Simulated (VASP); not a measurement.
# TaWI (P4/mmm) in VASP: single point with PBE

Aim: the single point of TaWI with PBE.

Everything below comes from runs of VASP 6.6.1. Logs are shortened: lines on timing, memory, paths and dates and some standing lists are left out, and cuts for length are marked.

## (1) The cell of the first run

It takes space group P4/mmm (No. 123, tetragonal). The conventional cell has a = 3.707 Å, b = 3.707 Å, c = 5.649 Å, α = 90.00°, β = 90.00°, γ = 90.00°. Ta (site symmetry 4/mmm) has 4 W at 2.62 Å within 3.5 Å. Within 3.5 Å of W (site symmetry 4/mmm) lie 4 Ta at 2.62 Å and 2 I at 2.82 Å. Within 3.9 Å of I (site symmetry 4/mmm) lie 2 W at 2.82 Å and 4 I at 3.71 Å and 8 Ta at 3.85 Å.

The cell was generated, and may not be a known phase.

## (2) Single point, PBE

INCAR reads:

```
SYSTEM = TaWI
PREC     = Accurate       ! precision mode
ENCUT    = 500            ! plane-wave cutoff, eV
EDIFF    = 1E-6           ! SCF threshold, eV
ISMEAR   = 0              ! smearing method
SIGMA    = 0.1            ! smearing width, eV
LREAL    = .FALSE.        ! projectors in reciprocal space
LASPH    = .TRUE.         ! aspherical terms in the spheres
NELM     = 120            ! most SCF steps
ALGO     = Normal         ! electronic algorithm
ISIF     = 2              ! what is computed and relaxed
LWAVE    = .FALSE.        ! write WAVECAR
LCHARG   = .FALSE.        ! write CHGCAR
GGA      = PE             ! functional
NBANDS   = 23             ! bands
GGA_COMPAT= .FALSE.
```

KPOINTS reads:

```
Automatic mesh
0
G
  4 4 4
  0 0 0
```

POSCAR reads:

```
TaWI
1.0
    3.7071704480      0.0000000000      0.0000000000
    0.0000000000      3.7071704480      0.0000000000
    0.0000000000      0.0000000000      5.6488129918
Ta W I
1 1 1
Direct
    0.5000000000      0.5000000000      0.0000000000
    0.0000000000      0.0000000000      0.0000000000
    0.0000000000      0.0000000000      0.5000000000
```

Potentials or basis: VASP PAW PBE potentials, release 64 (Ta_pv, W_sv, I).

Launch:

```
$ cat potpaw_PBE.64/Ta_pv/POTCAR potpaw_PBE.64/W_sv/POTCAR potpaw_PBE.64/I/POTCAR > POTCAR
$ mpirun -np 1 vasp_std > vasp.out
```

OUTCAR:

```text
SYSTEM = TaWI
   PREC = Accurate
   ENCUT = 500
   EDIFF = 1E-6
   ISMEAR = 0
   LREAL = .FALSE.
   LASPH = .TRUE.
   NELM = 120
   ISIF = 2
   GGA = PE

 ion  position               nearest neighbor table
   1  0.500  0.500  0.000-   2 2.62   2 2.62   2 2.62   2 2.62
   2  0.000  0.000  0.000-   1 2.62   1 2.62   1 2.62   1 2.62   3 2.82   3 2.82
   3  0.000  0.000  0.500-   2 2.82   2 2.82

  LATTYP: Found a simple tetragonal cell.
 ALAT       =     3.7071704480
 C/A-ratio  =     1.5237532428

  Lattice vectors:

 A1 = (   3.7071704480,   0.0000000000,   0.0000000000)
 A2 = (   0.0000000000,   3.7071704480,   0.0000000000)
 A3 = (   0.0000000000,   0.0000000000,   5.6488129918)

Analysis of symmetry for initial positions (statically):
=====================================================================
 Subroutine PRICEL returns:
 Original cell was already a primitive cell.

 Routine SETGRP: Setting up the symmetry group for a
 simple tetragonal supercell.

 Subroutine GETGRP returns: Found 16 space group operations
 (whereof 16 operations were pure point group operations)
 out of a pool of 16 trial point group operations.

The static configuration has the point symmetry D_4h.

Analysis of symmetry for dynamics (positions and initial velocities):
=====================================================================
 Subroutine PRICEL returns:
 Original cell was already a primitive cell.

 Routine SETGRP: Setting up the symmetry group for a
 simple tetragonal supercell.

 Subroutine GETGRP returns: Found 16 space group operations
 (whereof 16 operations were pure point group operations)
 out of a pool of 16 trial point group operations.

The dynamic configuration has the point symmetry D_4h.

 Subroutine INISYM returns: Found 16 space group operations
 (whereof 16 operations are pure point group operations),
 and found     1 'primitive' translations

----------------------------------------------------------------------------------------

                                     Primitive cell

  volume of cell :      77.6323

  direct lattice vectors                    reciprocal lattice vectors
     3.707170448  0.000000000  0.000000000     0.269747511  0.000000000  0.000000000
     0.000000000  3.707170448  0.000000000     0.000000000  0.269747511  0.000000000
     0.000000000  0.000000000  5.648812992     0.000000000  0.000000000  0.177028342

  length of vectors
     3.707170448  3.707170448  5.648812992     0.269747511  0.269747511  0.177028342

  position of ions in fractional coordinates (direct lattice)
     0.500000000  0.500000000  0.000000000
     0.000000000  0.000000000  0.000000000
     0.000000000  0.000000000  0.500000000

  ion indices of the primitive-cell ions
   primitive index   ion index
                 1           1
                 2           2
                 3           3

----------------------------------------------------------------------------------------

 KPOINTS: Automatic mesh

Automatic generation of k-mesh.
 Grid dimensions read from file:
 generate k-points for:    4    4    4

 Generating k-lattice:

  Cartesian coordinates                     Fractional coordinates (reciprocal lattice)
     0.067436878  0.000000000  0.000000000     0.250000000  0.000000000  0.000000000
     0.000000000  0.067436878  0.000000000     0.000000000  0.250000000  0.000000000
     0.000000000  0.000000000  0.044257086     0.000000000  0.000000000  0.250000000

  Length of vectors
     0.067436878  0.067436878  0.044257086

  Shift w.r.t. Gamma in fractional coordinates (k-lattice)
     0.000000000  0.000000000  0.000000000

 Subroutine IBZKPT returns following result:
 ===========================================

 Found     18 irreducible k-points:

 Following reciprocal coordinates:
            Coordinates               Weight
  0.000000  0.000000  0.000000      1.000000
  0.250000  0.000000  0.000000      4.000000
  0.500000  0.000000  0.000000      2.000000
  0.250000  0.250000  0.000000      4.000000
  0.500000  0.250000  0.000000      4.000000
  0.500000  0.500000  0.000000      1.000000
[... 10 lines left out ...]
  0.500000  0.250000  0.500000      4.000000
  0.500000  0.500000  0.500000      1.000000
   k-points           NKPTS =     18   k-points in BZ     NKDIM =     18   number of bands    NBANDS=     23
   number of dos      NEDOS =    301   number of ions     NIONS =      3
   total plane-waves  NPLWV =  32928
   dimension x,y,z NGX =    28 NGY =   28 NGZ =   42
   dimension x,y,z NGXF=    56 NGYF=   56 NGZF=   84
   ions per type =               1   1   1
   NGX,Y,Z   is equivalent  to a cutoff of  12.56, 12.56, 12.36 a.u.
   NGXF,Y,Z  is equivalent  to a cutoff of  25.11, 25.11, 24.72 a.u.
 SYSTEM =  TaWI
   PREC   = accura    normal or accurate (medium, high low for compatibility)
   ISTART =      0    job   : 0-new  1-cont  2-samecut
   ICHARG =      2    charge: 1-file 2-atom 10-const
   ISPIN  =      1    spin polarized calculation?
   LNONCOLLINEAR =      F non collinear calculations
   LSORBIT =      F    spin-orbit coupling
   LASPH  =      T    aspherical Exc in radial PAW
   ENCUT  =  500.0 eV  36.75 Ry    6.06 a.u.   6.76  6.76 10.30*2*pi/ulx,y,z
   NELM   =    120;   NELMIN=  2; NELMDL= -5     # of ELM steps
   EDIFF  = 0.1E-05   stopping-criterion for ELM
   LREAL  =      F    real-space projection
   EDIFFG = 0.1E-04   stopping-criterion for IOM
   NSW    =      0    number of steps for IOM
   IBRION =     -1    ionic relax: 0-MD 1-quasi-New 2-CG
   NFREE  =      0    steps in history (QN), initial steepest desc. (CG)
   ISIF   =      2    stress and relaxation
   ISYM   =      2    0-nonsym 1-usesym 2-fastsym
   POTIM  = 0.5000    time-step for ionic-motion
   TEBEG  =    0.0;   TEEND  =   0.0 temperature during run
   PSTRESS=    0.0 pullay stress
   NELECT =      32.0000    total number of electrons
   NUPDOWN=      -1.0000    fix difference up-down
   EMIN   =  10.00;   EMAX   =-10.00  energy-range for DOS
   EFERMI =   0.00;   METHOD = LEGACY
   ISMEAR =     0;   SIGMA  =   0.10  broadening in eV -4-tet -1-fermi 0-gaus
   EFERMI_NEDOS =   21; number of points for ismear=-14 and -15
   IALGO  =     38    algorithm
   IMIX   =      4    mixing-type and parameters
     AMIX     =   0.40;   BMIX     =  1.00
     AMIX_MAG =   1.60;   BMIX_MAG =  1.00
  volume/ion in A,a.u.               =      25.88       174.63
  Fermi-wavevector in a.u.,A,eV,Ry     =   1.218365  2.302376 20.196666  1.484413
  Thomas-Fermi vector in A             =   2.353654
   LORBIT       =      0    0 simple, 1 ext, 2 COOP (PROOUT), +10 PAW based schemes
   GGA     = PE    functional components
   LHFCALC =     F    Hartree Fock is set to
   AEXX    =    0.0000 exact exchange contribution
   IVDW    =     0    specifies the selected vdW correction
   LEPSILON=     F    determine dielectric tensor
   LRPA    =     F    only Hartree local field effects (RPA)
 non-spin polarized calculation
 Gauss-broadening in eV      SIGMA  =   0.10
  energy-cutoff  :      500.00
  volume of cell :       77.63
 maximum number of plane-waves:      2040
 NGX is ok and might be reduce to    28

 number of electron      31.9999995 magnetization

 Free energy of the ion-electron system (eV)
  ---------------------------------------------------
  ext. energy  EPLUGINS =         0.00000000
  ---------------------------------------------------
  free energy    TOTEN  =       -21.94644844 eV

  energy without entropy =      -21.91601686  energy(sigma->0) =      -21.93123265

 E-fermi :   6.1024     XC(G=0): -10.4527

 val. band max:        6.0654733293   @ k =   0.5000   0.0000   0.5000
 cond. band min:       6.1067568203   @ k =   0.5000   0.2500   0.2500
 fundamental gap:      0.0412834910
 Fermi energy:         6.1024425449

 k-point     1 :       0.0000    0.0000    0.0000
  band No.  band energies     occupation
      1     -67.5108      2.00000
      2     -31.9711      2.00000
      3     -31.8238      2.00000
      4     -31.8238      2.00000
      5     -28.9849      2.00000
      6     -28.5002      2.00000
[... 15 lines left out ...]
     22      11.9758      0.00000
     23      12.1042      0.00000

 k-point     2 :       0.2500    0.0000    0.0000
  band No.  band energies     occupation
      1     -67.5108      2.00000
      2     -31.9657      2.00000
      3     -31.7910      2.00000
      4     -31.7741      2.00000
      5     -28.9884      2.00000
      6     -28.6040      2.00000
[... 15 lines left out ...]
     22      10.3512      0.00000
     23      11.1484      0.00000

 k-point     3 :       0.5000    0.0000    0.0000
  band No.  band energies     occupation
      1     -67.5108      2.00000
      2     -31.9603      2.00000
      3     -31.7560      2.00000
      4     -31.7221      2.00000
      5     -28.9920      2.00000
      6     -28.7091      2.00000
[... 15 lines left out ...]
     22       7.5410      0.00000
     23       8.2386      0.00000

 k-point     4 :       0.2500    0.2500    0.0000
  band No.  band energies     occupation
      1     -67.5105      2.00000
      2     -31.9621      2.00000
      3     -31.8721      2.00000
      4     -31.7408      2.00000
      5     -28.9888      2.00000
      6     -28.6803      2.00000
[... 15 lines left out ...]
     22       9.7660      0.00000
     23      11.7836      0.00000

 k-point     5 :       0.5000    0.2500    0.0000
  band No.  band energies     occupation
      1     -67.5102      2.00000
      2     -31.9585      2.00000
      3     -31.8416      2.00000
      4     -31.8259      2.00000
      5     -28.9892      2.00000
      6     -28.5856      2.00000
[... 15 lines left out ...]
     22       9.2928      0.00000
     23       9.6158      0.00000

 k-point     6 :       0.5000    0.5000    0.0000
  band No.  band energies     occupation
      1     -67.5097      2.00000
      2     -31.9566      2.00000
      3     -31.9225      2.00000
      4     -31.9225      2.00000
      5     -28.9864      2.00000
      6     -28.4694      2.00000
[... 15 lines left out ...]
     22      10.1321      0.00000
     23      10.1321      0.00000

 k-point     7 :       0.0000    0.0000    0.2500
  band No.  band energies     occupation
      1     -67.5108      2.00000
      2     -31.9708      2.00000
      3     -31.8238      2.00000
      4     -31.8238      2.00000
      5     -28.9849      2.00000
      6     -28.5002      2.00000
[... 197 lines left out ...]
     22      10.5151      0.00000
     23      10.9420      0.00000

 k-point    15 :       0.5000    0.0000    0.5000
  band No.  band energies     occupation
      1     -67.5108      2.00000
      2     -31.9599      2.00000
      3     -31.7559      2.00000
      4     -31.7220      2.00000
      5     -28.9921      2.00000
      6     -28.7091      2.00000
[... 15 lines left out ...]
     22       8.1815      0.00000
     23      11.7288      0.00000

 k-point    16 :       0.2500    0.2500    0.5000
  band No.  band energies     occupation
      1     -67.5105      2.00000
      2     -31.9616      2.00000
      3     -31.8721      2.00000
      4     -31.7408      2.00000
      5     -28.9889      2.00000
      6     -28.6803      2.00000
[... 15 lines left out ...]
     22      10.4986      0.00000
     23      10.5188      0.00000

 k-point    17 :       0.5000    0.2500    0.5000
  band No.  band energies     occupation
      1     -67.5103      2.00000
      2     -31.9580      2.00000
      3     -31.8415      2.00000
      4     -31.8258      2.00000
      5     -28.9893      2.00000
      6     -28.5856      2.00000
[... 15 lines left out ...]
     22       9.2224      0.00000
     23      10.4827      0.00000

 k-point    18 :       0.5000    0.5000    0.5000
  band No.  band energies     occupation
      1     -67.5098      2.00000
      2     -31.9561      2.00000
      3     -31.9224      2.00000
      4     -31.9224      2.00000
      5     -28.9865      2.00000
      6     -28.4694      2.00000
[... 15 lines left out ...]
     22      10.1115      0.00000
     23      10.1115      0.00000

------------------------ aborting loop because EDIFF is reached ----------------------------------------

  FORCE on cell =-STRESS in cart. coord.  units (eV):
  Direction    XX          YY          ZZ          XY          YZ          ZX
  --------------------------------------------------------------------------------------
  -------------------------------------------------------------------------------------
  Total        0.1109905      0.1109905     -0.0239052      0.0000000     -0.0000000      0.0000000
  in kB        2.2906259      2.2906259     -0.4933559      0.0000000     -0.0000000      0.0000000
  external PRESSURE =       1.3626320 kB  Pullay stress =       0.0000000 kB

 VOLUME and BASIS-vectors are now :
 -----------------------------------------------------------------------------
  energy-cutoff  :      500.00
  volume of cell :       77.63
      direct lattice vectors                 reciprocal lattice vectors
     3.707170448  0.000000000  0.000000000     0.269747511  0.000000000  0.000000000
     0.000000000  3.707170448  0.000000000     0.000000000  0.269747511  0.000000000
     0.000000000  0.000000000  5.648812992     0.000000000  0.000000000  0.177028342

 POSITION                                       TOTAL-FORCE (eV/Angst)
 -----------------------------------------------------------------------------------
      1.85359      1.85359      0.00000         0.000000      0.000000      0.000000
      0.00000      0.00000      0.00000         0.000000      0.000000      0.000000
      0.00000      0.00000      2.82441         0.000000      0.000000      0.000000
 -----------------------------------------------------------------------------------
    total drift:                               -0.000000      0.000000     -0.000000

  FREE ENERGIE OF THE ION-ELECTRON SYSTEM (eV)
  ---------------------------------------------------
  free  energy   TOTEN  =       -21.9464484377 eV

  energy  without entropy=      -21.9160168567  energy(sigma->0) =      -21.93123265
```

Wall time 20 s (1 thread of Intel Xeon 8481C, shared host); peak memory 0.2 GiB.

What came out:

```
Free energy            : -21.9464 eV
Pressure               : 0.1 GPa
Band gap on the k mesh : zero (bands 16 and 17 overlap by 1.11 eV)
```

Caveat: the k points lie up to 0.42 Å⁻¹ apart, too coarse for converged energies and pressures of a metal; spin-orbit coupling is left out, which moves the levels of the heavy elements.

The gap in the log of VASP goes by the Fermi energy; the results here count the filled bands.